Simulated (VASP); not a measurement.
# In2SbN: relaxation of cell and atoms with PBE

Crystal: In2SbN.

```
In Sb N
1.0
     3.68169    0.00000    0.00000
     0.00000    3.68169    0.00000
     0.00000    0.00000    7.17336
In Sb N
2 1 1
Direct
  0.00000 0.50000 0.32820
  0.50000 0.00000 0.67180
  0.00000 0.00000 0.00000
  0.50000 0.50000 0.50000
```

The cell was generated, and may not be a known phase.

```yaml
Program: VASP 6.6.1
Task: relaxation of cell and atoms
Functional: PBE
Potentials_or_basis: VASP PAW PBE potentials, release 64 (In_d, Sb, N)
Cutoff: 600 eV
k_mesh: 6 × 6 × 4
Occupations: gaussian, width 0.1 eV
Spin: no spin polarisation
Dipole_correction: no
Further_INCAR_settings: ALGO = Normal; EDIFF = 1e-07; IBRION = 2; EDIFFG = -0.04; NSW = 90; ISIF = 3
```

- Relaxed volume: 24.72 Å³/atom
- Relaxed cell: a = 3.858 Å, b = 3.858 Å, c = 6.643 Å, α = 90.00°, β = 90.00°, γ = 90.00°
- Space group after relaxing (to 0.1 Å): P-4m2 (No. 115)
- Energy gained by relaxing: 33.5 meV/atom
- Ionic steps: 12
- Pressure after relaxing: 0.0 GPa
- Largest force after relaxing: 0.019 eV/Å
- Band gap on the k mesh: zero (bands 18 and 19 overlap by 1.39 eV)

Forces in eV/Å, atoms in the order of the input:
```
In   0.000  0.000  0.019
In   0.000  0.000 -0.019
Sb   0.000  0.000  0.000
N    0.000  0.000  0.000
```

Stress tensor (GPa, compression positive):
```
 0.12  0.00  0.00
 0.00  0.12  0.00
 0.00  0.00 -0.16
```

Step by step:
| step | energy change (eV) | largest force (eV/Å) | pressure (GPa) | volume (Å³) |
| --- | --- | --- | --- | --- |
| 1 | 0.0000 | 0.1852 | 0.81 | 97.23 |
| 2 | -0.0364 | 0.1252 | -0.28 | 98.96 |
| 3 | -0.0710 | 0.1517 | -2.29 | 102.73 |
| 4 | -0.0832 | 0.2010 | -2.22 | 102.64 |
| 5 | -0.0975 | 0.3079 | -2.05 | 102.44 |
| 6 | -0.0928 | 0.4476 | -1.62 | 101.92 |
| 7 | -0.1003 | 0.3881 | -1.89 | 102.25 |
| 8 | -0.1157 | 0.3301 | -1.26 | 101.07 |
| 9 | -0.1301 | 0.2005 | 0.16 | 98.62 |
| 10 | -0.1302 | 0.1898 | 0.28 | 98.43 |
| 11 | -0.1317 | 0.1466 | 0.21 | 98.54 |
| 12 | -0.1340 | 0.0193 | 0.03 | 98.89 |

Final structure:
```
In Sb N
1.0
     3.85817    0.00000    0.00000
     0.00000    3.85817    0.00000
     0.00000    0.00000    6.64347
In Sb N
2 1 1
Direct
  0.00000 0.50000 0.32747
  0.50000 0.00000 0.67253
  0.00000 0.00000 0.00000
  0.50000 0.50000 0.50000
```

Levels at points of the mesh, in eV from the Fermi level:
```csv
k point,band 15,band 16,band 17,band 18,band 19,band 20,band 21,band 22
"(0.00, 0.00, 0.00)",-3.15,-2.72,-1.48,0.48,0.48,2.82,2.95,4.83
"(0.50, 0.00, 0.00)",-3.88,-3.56,-2.70,0.83,0.86,1.51,2.26,4.54
"(0.50, 0.50, 0.00)",-3.49,-3.10,-3.10,-2.34,-0.55,1.14,1.14,1.58
"(0.00, 0.00, 0.50)",-3.07,-3.07,-0.11,0.20,0.20,1.58,3.78,4.05
"(0.50, 0.00, 0.50)",-2.70,-2.33,-2.25,-0.91,0.80,0.92,3.32,3.96
"(0.50, 0.50, 0.50)",-3.57,-3.42,-3.42,-3.40,1.85,1.85,2.61,2.77
```

It took 12 min on 1 thread of Intel(R) Xeon(R) Platinum 8259CL CPU @ 2.50GHz (Skylake/Cascade Lake), with other jobs on the host, peak memory 0.29 GiB.

Caveat: spin-orbit coupling is left out, which moves the levels of the heavy elements.
